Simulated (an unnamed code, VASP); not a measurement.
# One calculation of BaAlGeH, two programs

```xyz
4
Lattice="4.3448 0.0000 0.0000 -2.1724 3.7627 0.0000 0.0000 0.0000 5.2161" Properties=species:S:1:pos:R:3 pbc="T T T"
Ba    0.0000    0.0000    0.0000
Al    2.1724    1.2542    2.8141
Ge    0.0000    2.5085    2.3738
H     2.1724    1.2542    4.5395
```

Alike in both runs: task single point; functional r2SCAN; k mesh 6 × 6 × 6; occupations gaussian, width 0.05 eV; no spin polarisation.

```csv
,VASP,unnamed code
version,VASP 6.6.1,unnamed code
potentials or method,"VASP PAW PBE potentials, release 64 (Ba_sv, Al, Ge_d, H)","scalar-relativistic, plane waves, PAW"
plane-wave cutoff (eV),550,500
valence electrons in the cell,28,28
```

The unnamed code gave:

| Item | Value |
| --- | --- |
| gap on the k mesh at the Fermi level (eV) | 1.07 |
| least direct gap on the mesh (eV) | 1.49 |
| pressure (GPa) | 0.3 |
| traceless stress, the component that is largest in VASP (GPa) | 0.17 |
| rms of the force components (eV/Å) | 0.020 |

**Question.** Estimate VASP's values.

**Answer.** gap on the k mesh at the Fermi level (eV): 1.04; least direct gap on the mesh (eV): 1.51; pressure (GPa): 0.7; traceless stress, the component that is largest in VASP (GPa): 0.15; rms of the force components (eV/Å): 0.025.

VASP's potentials were made for PBE, not for r2SCAN. Atom by atom the forces differ by 0.012 eV/Å (rms over components).

Neither program's run includes spin-orbit coupling.

How long it took:

|  | VASP | unnamed code |
| --- | --- | --- |
| wall time | not given | 14 s |
| run on | 1 core | 1 thread |
| processor | Intel Xeon 8481C | Arm Neoverse V1 |
| launch command | `mpirun -np 1 vasp_std > vasp.out` | `dft run input.yaml --threads 1 --pin off --max-ram 2560MiB --backend cpu --events-out ev --progress --plain --runs-dir out` |

Each run was timed once on a host shared with other jobs, which can slow it. A run may also have computed things that aren't shown. The unnamed code was a development build.
